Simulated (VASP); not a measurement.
Write the native input for VASP 6.6.1 that does the following.

```yaml
Task: single point
Functional: r2SCAN
Potentials_or_basis: VASP PAW PBE potentials, release 64 (Sn_d)
Cutoff: 550 eV
k_mesh: 12 × 12 × 12
Occupations: gaussian, width 0.15 eV
Spin: no spin polarisation
Dipole_correction: no
Further_INCAR_settings: ALGO = Normal; EDIFF = 1e-06; NBANDS = 21
```

Sn:

```xyz
2
Lattice="0.0000 3.2456 2.9860 3.2456 0.0000 2.9860 3.2456 3.2456 0.0000" Properties=species:S:1:pos:R:3 pbc="T T T"
Sn    3.2456    3.2456    2.9860
Sn    4.8684    4.8684    4.4789
```

This cell differs from its parent crystal: strain +0.000 along x and y, -0.080 along z.

The input as run:

POSCAR

```
Sn
1.0
    0.0000000000      3.2456000000      2.9859520000
    3.2456000000      0.0000000000      2.9859520000
    3.2456000000      3.2456000000      0.0000000000
Sn
2
Direct
    0.5000000000      0.5000000000      0.5000000000
    0.7500000000      0.7500000000      0.7500000000
```

INCAR.step1

```
SYSTEM = Sn
  PREC = Accurate
  ENCUT = 550
  ISMEAR = 0
  SIGMA = 0.15
  LREAL = .FALSE.
  LASPH = .TRUE.
  NELM = 120
  NBANDS = 21
  GGA = PE
  ALGO = Normal
  EDIFF = 1E-5
  LWAVE = .TRUE.
  LCHARG = .FALSE.
  GGA_COMPAT = .FALSE.
```

INCAR.step2

```
SYSTEM = Sn
  PREC = Accurate
  ENCUT = 550
  EDIFF = 1E-6
  ISMEAR = 0
  SIGMA = 0.15
  LREAL = .FALSE.
  LASPH = .TRUE.
  NELM = 120
  ALGO = Normal
  ISIF = 2
  LWAVE = .FALSE.
  LCHARG = .FALSE.
  METAGGA = R2SCAN
  LMIXTAU = .TRUE.
  NBANDS = 21
  ISTART = 1
  GGA_COMPAT = .FALSE.
```

KPOINTS

```
regular mesh
0
G
  12 12 12
  0 0 0
```

Potentials or basis: VASP PAW PBE potentials, release 64 (Sn_d).

Command:

```bash
$ cat potpaw_PBE.64/Sn_d/POTCAR > POTCAR
$ cp INCAR.step1 INCAR
$ mpirun -np 1 vasp_std > vasp.out
$ cp INCAR.step2 INCAR
$ mpirun -np 1 vasp_std > vasp.out
```

Results of the run:

```yaml
Pressure: 6.6 GPa
Band_gap_on_the_k_mesh: zero (bands 14 and 15 overlap by 0.04 eV)
```

Caveat: the cell differs from its parent crystal (strain +0.000 along x and y, -0.080 along z); the cell stands under pressure; the PAW data sets were made with another functional, which shifts forces and pressure a little; spin-orbit coupling is left out, which moves the levels of the heavy elements.

Wall time 20 min on 1 thread of Oxide Virtual Turin-like Processor, with other jobs on the host, peak memory 0.3 GiB.
